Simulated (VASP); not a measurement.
**Ti: relaxation of cell and atoms with PBE+D3(BJ)**

The system is Ti.

```
CELL_PARAMETERS angstrom
2.95000 0.00000 0.00000
-1.47500 2.55477 0.00000
0.00000 0.00000 4.68000
ATOMIC_POSITIONS crystal
Ti 0.33333 0.66667 0.25000
Ti 0.66667 0.33333 0.75000
```

| Quantity | Value |
| --- | --- |
| Program | VASP 6.6.1 |
| Task | relaxation of cell and atoms |
| Functional | PBE |
| Dispersion | D3(BJ) |
| Potentials or basis | VASP PAW PBE potentials, release 64 (Ti_sv) |
| Cutoff | 500 eV |
| k mesh | 11 × 11 × 6 |
| Occupations | fermi-dirac, width 0.1 eV |
| Spin | no spin polarisation |
| Dipole correction | no |
| Further INCAR settings | ALGO = Normal; EDIFF = 1e-07; IBRION = 2; EDIFFG = -0.01; NSW = 80; ISIF = 3 |

The relaxed volume is 16.48 Å³/atom and the relaxed cell is a = 2.885 Å, b = 2.885 Å, c = 4.573 Å, α = 90.00°, β = 90.00°, γ = 120.00°. The space group after relaxing (to 0.1 Å) is P6_3/mmc (No. 194) and the energy gained by relaxing is 27.7 meV/atom. The ionic steps are 3, the pressure after relaxing is 0.0 GPa and the band gap on the k mesh is zero (bands 12 and 13 overlap by 1.01 eV). The dispersion energy per atom is -0.636 eV.

The path:
```csv
step,energy change (eV),largest force (eV/Å),pressure (GPa),volume (Å³)
1,0.0000,0.0000,-7.26,35.27
2,-0.0240,0.0000,6.50,31.35
3,-0.0554,0.0000,-0.04,32.96
```

Final structure:
```
Ti
1.0
     2.88488    0.00000    0.00000
    -1.44244    2.49838    0.00000
     0.00000    0.00000    4.57284
Ti
2
Direct
  0.33333 0.66667 0.25000
  0.66667 0.33333 0.75000
```

Levels at points of the mesh, in eV from the Fermi level:
```tsv
k point	band 10	band 11	band 12	band 13	band 14	band 15
(0.00, 0.00, 0.00)	-2.80	0.82	0.82	0.93	0.95	1.36
(0.00, 0.00, 0.50)	-4.39	0.10	0.10	0.72	0.72	0.72
```

Wall time 2.3 min on 1 thread of Intel Xeon 8481C (shared host), peak memory 0.18 GiB.
